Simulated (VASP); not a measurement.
# Mg3PtN (Pm-3m) in VASP: a series of runs

Runs on Mg3PtN. Level: PBE. Tasks: single point, relaxation of cell and atoms.

All numbers are computed with VASP 6.6.1; they aren't measurements. Logs are shortened: lines on timing, memory, paths and dates and some standing lists are left out, and cuts for length are marked.

### Step 1. The cell of the first run

Symmetry: Pm-3m, No. 221, cubic system. Conventional cell: a = 4.208 Å, b = 4.208 Å, c = 4.208 Å, α = 90.00°, β = 90.00°, γ = 90.00°. Pt (site symmetry m-3m) has 12 Mg at 2.98 Å and 8 N at 3.64 Å within 3.9 Å. Within 2.8 Å of Mg (site symmetry 4/mmm) lie 2 N at 2.10 Å. N (site symmetry m-3m) has 6 Mg at 2.10 Å within 2.8 Å.

### Step 2. Single point, PBE

File INCAR:

```
SYSTEM = Mg3PtN
ALGO     = Normal         ! electronic algorithm
EDIFF    = 1E-6           ! SCF threshold, eV
ENCUT    = 600            ! plane-wave cutoff, eV
GGA      = PE             ! functional
GGA_COMPAT= .False.      
ISIF     = 2              ! what is computed and relaxed
ISMEAR   = -1             ! smearing method
LASPH    = .True.         ! aspherical terms in the spheres
LCHARG   = .True.         ! write CHGCAR
LELF     = .True.         ! ELF
LREAL    = .False.        ! projectors in reciprocal space
LVHAR    = .True.       
LWAVE    = .False.        ! write WAVECAR
NBANDS   = 18             ! bands
NELM     = 120            ! most SCF steps
PREC     = Accurate       ! precision mode
SIGMA    = 0.1            ! smearing width, eV
```

File KPOINTS:

```
k-points
0
Gamma
  8 8 8
  0 0 0
```

File POSCAR:

```
Mg3PtN
1.0
    4.2082688114      0.0000000000      0.0000000000
    0.0000000000      4.2082688114      0.0000000000
    0.0000000000      0.0000000000      4.2082688114
Pt Mg N
1 3 1
Direct
    0.0000000000      0.0000000000      0.0000000000
    0.0000000000      0.5000000000      0.5000000000
    0.5000000000      0.0000000000      0.5000000000
    0.5000000000      0.5000000000      0.0000000000
    0.5000000000      0.5000000000      0.5000000000
```

Potentials or basis: VASP PAW PBE potentials, release 64 (Pt, Mg, N).

On the command line:

```console
$ cat potpaw_PBE.64/Pt/POTCAR potpaw_PBE.64/Mg/POTCAR potpaw_PBE.64/N/POTCAR > POTCAR
$ mpirun -np 1 vasp_std > vasp.out
```

OUTCAR:

```text
SYSTEM = Mg3PtN
   EDIFF = 1E-6
   ENCUT = 600
   GGA = PE
   ISIF = 2
   ISMEAR = -1
   LASPH = .True.
   LREAL = .False.
   NELM = 120
   PREC = Accurate

 ion  position               nearest neighbor table
   1  0.000  0.000  0.000-   2 2.98   3 2.98   4 2.98   2 2.98   3 2.98   2 2.98   4 2.98   2 2.98
                             3 2.98   4 2.98   3 2.98   4 2.98
   2  0.000  0.500  0.500-   5 2.10   5 2.10   4 2.98   1 2.98   1 2.98   4 2.98   1 2.98   3 2.98
                             1 2.98   3 2.98   4 2.98   3 2.98   4 2.98   3 2.98
   3  0.500  0.000  0.500-   5 2.10   5 2.10   4 2.98   1 2.98   1 2.98   4 2.98   2 2.98   4 2.98
                             2 2.98   4 2.98   1 2.98   2 2.98   1 2.98   2 2.98
   4  0.500  0.500  0.000-   5 2.10   5 2.10   3 2.98   1 2.98   2 2.98   3 2.98   2 2.98   1 2.98
                             3 2.98   3 2.98   1 2.98   2 2.98   2 2.98   1 2.98
   5  0.500  0.500  0.500-   2 2.10   3 2.10   4 2.10   4 2.10   3 2.10   2 2.10

  LATTYP: Found a simple cubic cell.
 ALAT       =     4.2082688114

  Lattice vectors:

 A1 = (   4.2082688114,   0.0000000000,   0.0000000000)
 A2 = (   0.0000000000,   4.2082688114,   0.0000000000)
 A3 = (   0.0000000000,   0.0000000000,   4.2082688114)

Analysis of symmetry for initial positions (statically):
=====================================================================
 Subroutine PRICEL returns:
 Original cell was already a primitive cell.

 Routine SETGRP: Setting up the symmetry group for a
 simple cubic supercell.

 Subroutine GETGRP returns: Found 48 space group operations
 (whereof 48 operations were pure point group operations)
 out of a pool of 48 trial point group operations.

The static configuration has the point symmetry O_h .

Analysis of symmetry for dynamics (positions and initial velocities):
=====================================================================
 Subroutine PRICEL returns:
 Original cell was already a primitive cell.

 Routine SETGRP: Setting up the symmetry group for a
 simple cubic supercell.

 Subroutine GETGRP returns: Found 48 space group operations
 (whereof 48 operations were pure point group operations)
 out of a pool of 48 trial point group operations.

The dynamic configuration has the point symmetry O_h .

 Subroutine INISYM returns: Found 48 space group operations
 (whereof 48 operations are pure point group operations),
 and found     1 'primitive' translations

----------------------------------------------------------------------------------------

                                     Primitive cell

  volume of cell :      74.5264

  direct lattice vectors                    reciprocal lattice vectors
     4.208268811  0.000000000  0.000000000     0.237627406  0.000000000  0.000000000
     0.000000000  4.208268811  0.000000000     0.000000000  0.237627406  0.000000000
     0.000000000  0.000000000  4.208268811     0.000000000  0.000000000  0.237627406

  length of vectors
     4.208268811  4.208268811  4.208268811     0.237627406  0.237627406  0.237627406

  position of ions in fractional coordinates (direct lattice)
     0.000000000  0.000000000  0.000000000
     0.000000000  0.500000000  0.500000000
     0.500000000  0.000000000  0.500000000
     0.500000000  0.500000000  0.000000000
     0.500000000  0.500000000  0.500000000

  ion indices of the primitive-cell ions
   primitive index   ion index
                 1           1
                 2           2
                 3           3
                 4           4
                 5           5

----------------------------------------------------------------------------------------

 KPOINTS: k-points

Automatic generation of k-mesh.
 Grid dimensions read from file:
 generate k-points for:    8    8    8

 Generating k-lattice:

  Cartesian coordinates                     Fractional coordinates (reciprocal lattice)
     0.029703426  0.000000000  0.000000000     0.125000000  0.000000000  0.000000000
     0.000000000  0.029703426  0.000000000     0.000000000  0.125000000  0.000000000
     0.000000000  0.000000000  0.029703426     0.000000000  0.000000000  0.125000000

  Length of vectors
     0.029703426  0.029703426  0.029703426

  Shift w.r.t. Gamma in fractional coordinates (k-lattice)
     0.000000000  0.000000000  0.000000000

 Subroutine IBZKPT returns following result:
 ===========================================

 Found     35 irreducible k-points:

 Following reciprocal coordinates:
            Coordinates               Weight
  0.000000  0.000000  0.000000      1.000000
  0.125000  0.000000  0.000000      6.000000
  0.250000  0.000000  0.000000      6.000000
  0.375000  0.000000  0.000000      6.000000
  0.500000  0.000000  0.000000      3.000000
  0.125000  0.125000  0.000000     12.000000
[... 16 lines left out ...]
  0.375000  0.375000  0.125000     24.000000
  0.500000  0.375000  0.125000     24.000000
 [... further k-points ...]
   k-points           NKPTS =     35   k-points in BZ     NKDIM =     35   number of bands    NBANDS=     18
   number of dos      NEDOS =    301   number of ions     NIONS =      5
   total plane-waves  NPLWV =  46656
   dimension x,y,z NGX =    36 NGY =   36 NGZ =   36
   dimension x,y,z NGXF=    72 NGYF=   72 NGZF=   72
   ions per type =               1   3   1
   NGX,Y,Z   is equivalent  to a cutoff of  14.22, 14.22, 14.22 a.u.
   NGXF,Y,Z  is equivalent  to a cutoff of  28.44, 28.44, 28.44 a.u.
 SYSTEM =  Mg3PtN
   PREC   = accura    normal or accurate (medium, high low for compatibility)
   ISTART =      0    job   : 0-new  1-cont  2-samecut
   ICHARG =      2    charge: 1-file 2-atom 10-const
   ISPIN  =      1    spin polarized calculation?
   LNONCOLLINEAR =      F non collinear calculations
   LSORBIT =      F    spin-orbit coupling
   LASPH  =      T    aspherical Exc in radial PAW
   ENCUT  =  600.0 eV  44.10 Ry    6.64 a.u.   8.40  8.40  8.40*2*pi/ulx,y,z
   NELM   =    120;   NELMIN=  2; NELMDL= -5     # of ELM steps
   EDIFF  = 0.1E-05   stopping-criterion for ELM
   LREAL  =      F    real-space projection
   EDIFFG = 0.1E-04   stopping-criterion for IOM
   NSW    =      0    number of steps for IOM
   IBRION =     -1    ionic relax: 0-MD 1-quasi-New 2-CG
   NFREE  =      0    steps in history (QN), initial steepest desc. (CG)
   ISIF   =      2    stress and relaxation
   ISYM   =      2    0-nonsym 1-usesym 2-fastsym
   POTIM  = 0.5000    time-step for ionic-motion
   TEBEG  =    0.0;   TEEND  =   0.0 temperature during run
   PSTRESS=    0.0 pullay stress
   NELECT =      21.0000    total number of electrons
   NUPDOWN=      -1.0000    fix difference up-down
   EMIN   =  10.00;   EMAX   =-10.00  energy-range for DOS
   EFERMI =   0.00;   METHOD = LEGACY
   ISMEAR =    -1;   SIGMA  =   0.10  broadening in eV -4-tet -1-fermi 0-gaus
   EFERMI_NEDOS =   21; number of points for ismear=-14 and -15
   IALGO  =     38    algorithm
   IMIX   =      4    mixing-type and parameters
     AMIX     =   0.40;   BMIX     =  1.00
     AMIX_MAG =   1.60;   BMIX_MAG =  1.00
  volume/ion in A,a.u.               =      14.91       100.59
  Fermi-wavevector in a.u.,A,eV,Ry     =   1.073275  2.028196 15.672820  1.151920
  Thomas-Fermi vector in A             =   2.209070
   LORBIT       =      0    0 simple, 1 ext, 2 COOP (PROOUT), +10 PAW based schemes
   GGA     = PE    functional components
   LHFCALC =     F    Hartree Fock is set to
   AEXX    =    0.0000 exact exchange contribution
   IVDW    =     0    specifies the selected vdW correction
   LEPSILON=     F    determine dielectric tensor
   LRPA    =     F    only Hartree local field effects (RPA)
 non-spin polarized calculation
  energy-cutoff  :      600.00
  volume of cell :       74.53
 maximum number of plane-waves:      2517
 NGX is ok and might be reduce to    36

 number of electron      21.0000001 magnetization

 Free energy of the ion-electron system (eV)
  ---------------------------------------------------
  ext. energy  EPLUGINS =         0.00000000
  ---------------------------------------------------
  free energy    TOTEN  =       -22.25519256 eV

  energy without entropy =      -22.20038221  energy(sigma->0) =      -22.22778739

 E-fermi :   5.1783     XC(G=0): -10.3823

 val. band max:        5.1294409068   @ k =   0.5000   0.5000   0.2500
 cond. band min:       5.2148501818   @ k =   0.3750   0.2500   0.1250
 fundamental gap:      0.0854092750
 Fermi energy:         5.1783009020

 k-point     1 :       0.0000    0.0000    0.0000
  band No.  band energies     occupation
      1      -9.1056      2.00000
      2      -0.6805      2.00000
      3       1.6342      2.00000
      4       1.6342      2.00000
      5       1.6342      2.00000
      6       1.8790      2.00000
[... 10 lines left out ...]
     17      13.7809      0.00000
     18      13.7809      0.00000

 k-point     2 :       0.1250    0.0000    0.0000
  band No.  band energies     occupation
      1      -9.0775      2.00000
      2      -0.7618      2.00000
      3       1.4670      2.00000
      4       1.5820      2.00000
      5       1.5820      2.00000
      6       1.9035      2.00000
[... 10 lines left out ...]
     17      13.1793      0.00000
     18      13.3349      0.00000

 k-point     3 :       0.2500    0.0000    0.0000
  band No.  band energies     occupation
      1      -9.0080      2.00000
      2      -1.0049      2.00000
      3       1.4728      2.00000
      4       1.4728      2.00000
      5       1.6457      2.00000
      6       1.9640      2.00000
[... 412 lines left out ...]
 k-point    23 :       0.3750    0.3750    0.1250
  band No.  band energies     occupation
      1      -8.7812      2.00000
      2      -0.3357      2.00000
      3       0.3445      2.00000
      4       1.2885      2.00000
      5       1.8522      2.00000
      6       2.3453      2.00000
[... 10 lines left out ...]
     17      12.8562      0.00000
     18      13.7921      0.00000

 k-point    24 :       0.5000    0.3750    0.1250
  band No.  band energies     occupation
      1      -8.7575      2.00000
      2      -0.2096      2.00000
      3       0.3586      2.00000
      4       1.3610      2.00000
      5       1.5404      2.00000
      6       2.3667      2.00000
[... 10 lines left out ...]
     17      13.4005      0.00000
     18      13.4359      0.00000

 [... further k-points ...]

------------------------ aborting loop because EDIFF is reached ----------------------------------------

  FORCE on cell =-STRESS in cart. coord.  units (eV):
  Direction    XX          YY          ZZ          XY          YZ          ZX
  --------------------------------------------------------------------------------------
  -------------------------------------------------------------------------------------
  Total       -0.1512179     -0.1512179     -0.1512179      0.0000000      0.0000000     -0.0000000
  in kB       -3.2508992     -3.2508992     -3.2508992      0.0000000      0.0000000     -0.0000000
  external PRESSURE =      -3.2508992 kB  Pullay stress =       0.0000000 kB

 VOLUME and BASIS-vectors are now :
 -----------------------------------------------------------------------------
  energy-cutoff  :      600.00
  volume of cell :       74.53
      direct lattice vectors                 reciprocal lattice vectors
     4.208268811  0.000000000  0.000000000     0.237627406  0.000000000  0.000000000
     0.000000000  4.208268811  0.000000000     0.000000000  0.237627406  0.000000000
     0.000000000  0.000000000  4.208268811     0.000000000  0.000000000  0.237627406

 POSITION                                       TOTAL-FORCE (eV/Angst)
 -----------------------------------------------------------------------------------
      0.00000      0.00000      0.00000         0.000000      0.000000      0.000000
      0.00000      2.10413      2.10413         0.000000      0.000000      0.000000
      2.10413      0.00000      2.10413         0.000000      0.000000      0.000000
      2.10413      2.10413      0.00000         0.000000      0.000000      0.000000
      2.10413      2.10413      2.10413         0.000000      0.000000      0.000000
 -----------------------------------------------------------------------------------
    total drift:                                0.000000      0.000000      0.000000

  FREE ENERGIE OF THE ION-ELECTRON SYSTEM (eV)
  ---------------------------------------------------
  free  energy   TOTEN  =       -22.2551925643 eV

  energy  without entropy=      -22.2003822106  energy(sigma->0) =      -22.22778739
```

Run time: 1.9 min. Hardware: 1 thread of Intel Xeon 8481C, shared host; peak memory 0.24 GiB.

What came out:

* Free energy: -22.2552 eV
* Pressure: -0.3 GPa
* Band gap on the k mesh: zero (an odd number of electrons rules out a gap without spin polarisation)

Levels at points of the mesh, in eV from the Fermi level:
```csv
k point,band 7,band 8,band 9,band 10,band 11,band 12,band 13,band 14
"(0.00, 0.00, 0.00)",-3.30,-2.36,-2.36,-2.36,3.62,3.62,3.62,4.74
"(0.50, 0.00, 0.00)",-2.20,-2.10,-1.85,-1.85,-1.35,2.63,2.63,5.12
"(0.50, 0.50, 0.00)",-2.67,-2.67,-1.93,-1.93,0.71,0.71,4.17,5.03
"(0.50, 0.50, 0.50)",-1.80,-1.79,-1.79,-1.79,-1.08,-1.08,-1.08,6.26
```

Caveat: spin-orbit coupling is left out, which moves the levels of the heavy elements.

### Step 3. Relaxation of cell and atoms, PBE

This run uses another cell than the first one, of 14.44 Å³/atom.

File INCAR:

```
  PREC = Accurate
  ENCUT = 600
  EDIFF = 1E-7
  ISMEAR = -1
  SIGMA = 0.1
  LREAL = False
  LASPH = True
  NELM = 120
  ALGO = Normal
  ISIF = 3
  LWAVE = False
  LCHARG = False
  GGA = PE
  IBRION = 2
  NSW = 60
  EDIFFG = -0.01
  GGA_COMPAT = False
  NELMIN = 4
```

File KPOINTS:

```
Automatic mesh
0
Gamma
  8 8 8
```

POSCAR, as its differences from that of step 2:

```diff
@@ -2,5 +2,5 @@
 1.0
-    4.2082688114      0.0000000000      0.0000000000
-    0.0000000000      4.2082688114      0.0000000000
-    0.0000000000      0.0000000000      4.2082688114
+    4.1635920000      0.0000000000      0.0000000000
+    0.0000000000      4.1635920000      0.0000000000
+    0.0000000000      0.0000000000      4.1635920000
 Pt Mg N
```

Potentials or basis: VASP PAW PBE potentials, release 64 (Pt, Mg, N).

On the command line:

```console
$ cat potpaw_PBE.64/Pt/POTCAR potpaw_PBE.64/Mg/POTCAR potpaw_PBE.64/N/POTCAR > POTCAR
$ mpirun -np 1 vasp_std > vasp.out
```

It took 3.2 min on 1 thread of Intel Xeon 8481C, shared host; peak memory 0.25 GiB.

Results (log left out):

| Property | Result |
| --- | --- |
| Free energy | -22.2544 eV |
| Relaxed volume | 14.86 Å³/atom |
| Relaxed cell | a = 4.204 Å, b = 4.204 Å, c = 4.204 Å, α = 90.00°, β = 90.00°, γ = 90.00° |
| Space group after relaxing (to 0.1 Å) | Pm-3m (No. 221) |
| Energy gained by relaxing | 3.8 meV/atom |
| Ionic steps | 3 |
| Pressure after relaxing | 0.0 GPa |
| Band gap on the k mesh | zero (an odd number of electrons rules out a gap without spin polarisation) |

Step by step:
```tsv
step	energy change (eV)	largest force (eV/Å)	pressure (GPa)	volume (Å³)
1	0.0000	0.0000	2.98	72.18
2	-0.0169	0.0000	-0.94	75.02
3	-0.0191	0.0000	0.01	74.28
```

Final structure:
```
CELL_PARAMETERS angstrom
4.20363 0.00000 0.00000
0.00000 4.20363 0.00000
0.00000 0.00000 4.20363
ATOMIC_POSITIONS crystal
Pt 0.00000 0.00000 0.00000
Mg 0.00000 0.50000 0.50000
Mg 0.50000 0.00000 0.50000
Mg 0.50000 0.50000 0.00000
N 0.50000 0.50000 0.50000
```

Levels at points of the mesh, in eV from the Fermi level:
| k point | band 8 | band 9 | band 10 | band 11 | band 12 | band 13 |
| --- | --- | --- | --- | --- | --- | --- |
| (0.00, 0.00, 0.00) | -2.37 | -2.37 | -2.37 | 3.63 | 3.63 | 3.63 |
| (0.50, 0.00, 0.00) | -2.11 | -1.85 | -1.85 | -1.35 | 2.64 | 2.64 |
| (0.50, 0.50, 0.00) | -2.68 | -1.94 | -1.94 | 0.71 | 0.71 | 4.19 |
| (0.50, 0.50, 0.50) | -1.79 | -1.79 | -1.79 | -1.09 | -1.09 | -1.09 |

Caveat: spin-orbit coupling is left out, which moves the levels of the heavy elements.

The gap in the log of VASP goes by the Fermi energy; the results here count the filled bands.